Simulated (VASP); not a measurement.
# WC (P-6m2) in VASP: a series of runs, part 2 of 2

VASP 6.6.1.

### 4 Single point, r2SCAN+rVV10

This run uses another cell than the first one, of 10.38 Å³/atom.

POSCAR

```
WC
1.0
    2.9065000000      0.0000000000      0.0000000000
   -1.4532500000      2.5171028361      0.0000000000
    0.0000000000      0.0000000000      2.8366000000
W C
1 1
Direct
    0.0000000000      0.0000000000      0.0000000000
    0.6666666667      0.3333333333      0.5000000000
```

INCAR.step1

```
PREC = Accurate
ENCUT = 1430
ISMEAR = -1
SIGMA = 0.05
LREAL = F
LASPH = T
NELM = 120
NBANDS = 16
GGA = PE
ALGO = Normal
EDIFF = 1E-5
LWAVE = T
LCHARG = F
GGA_COMPAT = F
```

INCAR.step2

```
PREC = Accurate
ENCUT = 1430
EDIFF = 1E-6
ISMEAR = -1
SIGMA = 0.05
LREAL = F
LASPH = T
NELM = 120
ALGO = Normal
ISIF = 2
LWAVE = F
LCHARG = T
METAGGA = R2SCAN
LMIXTAU = T
LUSE_VDW = T
IVDW_NL = 2
BPARAM = 11.95
CPARAM = 0.0093
LELF = T
LVHAR = T
NBANDS = 16
ISTART = 1
GGA_COMPAT = F
```

KPOINTS

```
Automatic mesh
0
Gamma
  10 10 9
```

Potentials or basis: VASP PAW PBE potentials, release 64 (W_sv, C_h).

Launch:

```console
$ cat potpaw_PBE.64/W_sv/POTCAR potpaw_PBE.64/C_h/POTCAR > POTCAR
$ cp INCAR.step1 INCAR
$ mpirun -np 1 vasp_std > vasp.out
$ cp INCAR.step2 INCAR
$ mpirun -np 1 vasp_std > vasp.out
```

OUTCAR:

```text
PREC = Accurate
   ENCUT = 1430
   EDIFF = 1E-6
   ISMEAR = -1
   LREAL = F
   LASPH = T
   NELM = 120
   ISIF = 2
   METAGGA = R2SCAN
   IVDW_NL = 2
   BPARAM = 11.95
   ISTART = 1

 ion  position               nearest neighbor table
   1  0.000  0.000  0.000-   2 2.20   2 2.20   2 2.20   2 2.20   2 2.20   2 2.20
   2  0.667  0.333  0.500-   1 2.20   1 2.20   1 2.20   1 2.20   1 2.20   1 2.20

  LATTYP: Found a hexagonal cell.
 ALAT       =     2.9065000000
 C/A-ratio  =     0.9759504559

  Lattice vectors:

 A1 = (   2.9065000000,   0.0000000000,   0.0000000000)
 A2 = (  -1.4532500000,   2.5171028361,   0.0000000000)
 A3 = (   0.0000000000,   0.0000000000,   2.8366000000)

Analysis of symmetry for initial positions (statically):
=====================================================================
 Subroutine PRICEL returns:
 Original cell was already a primitive cell.

 Routine SETGRP: Setting up the symmetry group for a
 hexagonal supercell.

[... 156 lines left out ...]
   NGX = 17   NGY = 17   NGZ = 17

 number of electron      18.0000000 magnetization

 Free energy of the ion-electron system (eV)
  ---------------------------------------------------
  ext. energy  EPLUGINS =         0.00000000
  ---------------------------------------------------
  free energy    TOTEN  =       -61.38523956 eV

  energy without entropy =      -61.38329446  energy(sigma->0) =      -61.38426701

 E-fermi :  11.3184     XC(G=0): -14.9950

 val. band max:       11.3145348403   @ k =   0.4000   0.2000   0.0000
 cond. band min:      11.3577989950   @ k =   0.1000   0.0000   0.3333
 fundamental gap:      0.0432641548
 Fermi energy:        11.3184423688

 k-point     1 :       0.0000    0.0000    0.0000
  band No.  band energies     occupation
      1     -64.6352      2.00000
      2     -27.9469      2.00000
      3     -27.8350      2.00000
      4     -27.8350      2.00000
      5      -3.9628      2.00000
      6       6.7923      2.00000
[... 433 lines left out ...]
      3     -28.0751      2.00000
      4     -27.9160      2.00000
      5      -0.4586      2.00000
      6       4.1082      2.00000
[... 8 lines left out ...]
     15      25.5365      0.00000
     16      29.7847      0.00000

 [... further k-points ...]
[... 5 lines left out ...]
  --------------------------------------------------------------------------------------
  -------------------------------------------------------------------------------------
  Total        0.2971570      0.2971570      0.1089065      0.0000000      0.0000000      0.0000000
  in kB       22.9417834     22.9417834      8.4080421      0.0000000      0.0000000      0.0000000
  external PRESSURE =      18.0972030 kB  Pullay stress =       0.0000000 kB

 VOLUME and BASIS-vectors are now :
 -----------------------------------------------------------------------------
  energy-cutoff  :     1430.00
  volume of cell :       20.75
      direct lattice vectors                 reciprocal lattice vectors
     2.906500000  0.000000000  0.000000000     0.344056425  0.198641070  0.000000000
    -1.453250000  2.517102836  0.000000000     0.000000000  0.397282139  0.000000000
     0.000000000  0.000000000  2.836600000     0.000000000  0.000000000  0.352534725

 POSITION                                       TOTAL-FORCE (eV/Angst)
 -----------------------------------------------------------------------------------
      0.00000      0.00000      0.00000         0.000000      0.000000      0.000000
      1.45325      0.83903      1.41830        -0.000000     -0.000000      0.000000
 -----------------------------------------------------------------------------------
    total drift:                               -0.000000      0.000000      0.000000

  FREE ENERGIE OF THE ION-ELECTRON SYSTEM (eV)
  ---------------------------------------------------
  free  energy   TOTEN  =       -61.3852395631 eV

  energy  without entropy=      -61.3832944625  energy(sigma->0) =      -61.38426701
```

OUTCAR.step1:

```text
PREC = Accurate
   ENCUT = 1430
   ISMEAR = -1
   LREAL = F
   LASPH = T
   NELM = 120
[... 676 lines left out ...]
 -----------------------------------------------------------------------------------
      0.00000      0.00000      0.00000        -0.000000      0.000000      0.000000
      1.45325      0.83903      1.41830         0.000000     -0.000000      0.000000
 -----------------------------------------------------------------------------------
    total drift:                               -0.000000      0.000000      0.000000

  FREE ENERGIE OF THE ION-ELECTRON SYSTEM (eV)
  ---------------------------------------------------
  free  energy   TOTEN  =       -22.4538727802 eV

  energy  without entropy=      -22.4519930840  energy(sigma->0) =      -22.45293293
```

Run time: 5.1 min. Hardware: 1 thread of Intel Xeon Platinum 8259CL at 2.50GHz (Skylake/Cascade Lake), shared host; peak memory 0.46 GiB.

Results:

| Property | Result |
| --- | --- |
| Free energy | -61.3852 eV |
| Pressure | 1.8 GPa |
| Band gap on the k mesh | zero (bands 9 and 10 overlap by 1.22 eV) |

Stress tensor (GPa, compression positive):
```
2.29 0.00 0.00
0.00 2.29 0.00
0.00 0.00 0.84
```

Caveat: the PAW data sets were made with another functional, which shifts forces and pressure a little; spin-orbit coupling is left out, which moves the levels of the heavy elements.

### 5 Single point, B3LYP

This run uses another cell than the first one, of 10.38 Å³/atom.

POSCAR is that of step 4.

INCAR.step1

```
ALGO = Normal
EDIFF = 1E-5
ENCUT = 1000
GGA = PE
GGA_COMPAT = F
ISIF = 2
ISMEAR = -1
LASPH = T
LCHARG = F
LREAL = F
LWAVE = T
NBANDS = 16
NELM = 120
PREC = Accurate
SIGMA = 0.05
```

INCAR.step2

```
AEXX = 0.2
AGGAC = 0.81
AGGAX = 0.72
ALDAC = 0.19
ALGO = Normal
EDIFF = 1E-6
ENCUT = 1000
GGA = B3
GGA_COMPAT = F
ISIF = 2
ISMEAR = -1
ISTART = 1
LASPH = T
LCHARG = F
LHFCALC = T
LREAL = F
LWAVE = F
NBANDS = 16
NELM = 120
PREC = Accurate
PRECFOCK = Normal
SIGMA = 0.05
```

KPOINTS

```
k-points
0
Gamma
  5 5 5
```

Launch:

```console
$ cat potpaw_PBE.64/W_sv/POTCAR potpaw_PBE.64/C_h/POTCAR > POTCAR
$ cp INCAR.step1 INCAR
$ mpirun -np 1 vasp_std > vasp.out
$ cp INCAR.step2 INCAR
$ mpirun -np 1 vasp_std > vasp.out
```

It took 41 min on 1 thread of AMD EPYC 7R13 (Zen 3), shared host; peak memory 0.16 GiB.

The run converged. Its results:

```yaml
Free_energy: -24.4887 eV
Pressure: 10.3 GPa
Band_gap_on_the_k_mesh: zero (bands 9 and 10 overlap by 1.46 eV)
```

Stress tensor (GPa, compression positive):
```
11.92  0.00  0.00
 0.00 11.92  0.00
 0.00  0.00  7.01
```

Levels at points of the mesh, in eV from the Fermi level:
| k point | band 7 | band 8 | band 9 | band 10 | band 11 | band 12 |
| --- | --- | --- | --- | --- | --- | --- |
| (0.00, 0.00, 0.00) | -4.39 | -4.39 | -0.53 | 3.71 | 3.71 | 6.31 |

Caveat: the k points lie up to 0.50 Å⁻¹ apart, too coarse for converged energies and pressures of a metal; the PAW data sets were made with another functional, which shifts forces and pressure a little; spin-orbit coupling is left out, which moves the levels of the heavy elements.

### 6 Summary

| level | cell | k mesh | cutoff (eV) | grid for exact exchange (PRECFOCK) | share of exact exchange | gap on the mesh (eV) | pressure (GPa) |
| --- | --- | --- | --- | --- | --- | --- | --- |
| r2SCAN+rVV10 | a = 2.847, b = 2.847, c = 2.779 Å, angles 90.0, 90.0, 120.0°, 2 atoms | 10 × 10 × 9 | 1430 | - | - | none | 31.3 |
| r2SCAN | a = 2.964, b = 2.964, c = 2.892 Å, angles 90.0, 90.0, 120.0°, 2 atoms | 10 × 10 × 9 | 1430 | - | - | none | -18.3 |
| r2SCAN+rVV10 | a = 2.906, b = 2.907, c = 2.837 Å, angles 90.0, 90.0, 120.0°, 2 atoms | 10 × 10 × 9 | 1430 | - | - | none | 1.8 |
| B3LYP | a = 2.906, b = 2.907, c = 2.837 Å, angles 90.0, 90.0, 120.0°, 2 atoms | 5 × 5 × 5 | 1000 | Normal | 0.2 | none | 10.3 |

Alike in all rows: task single point; potentials or basis VASP PAW PBE potentials, release 64 (W_sv, C_h); no spin polarisation; smearing fermi-dirac 0.05 eV.

Caveats: some runs use coarse meshes; the PAW data sets were made with another functional, which shifts forces and pressure a little; spin-orbit coupling is left out, which moves the levels of the heavy elements; the cell stands under pressure (at least some runs); the cell stands under tension (at least some runs).

Absolute energies hang on the potentials; compare differences alone.

The gap in the log of VASP goes by the Fermi energy; the results here count the filled bands.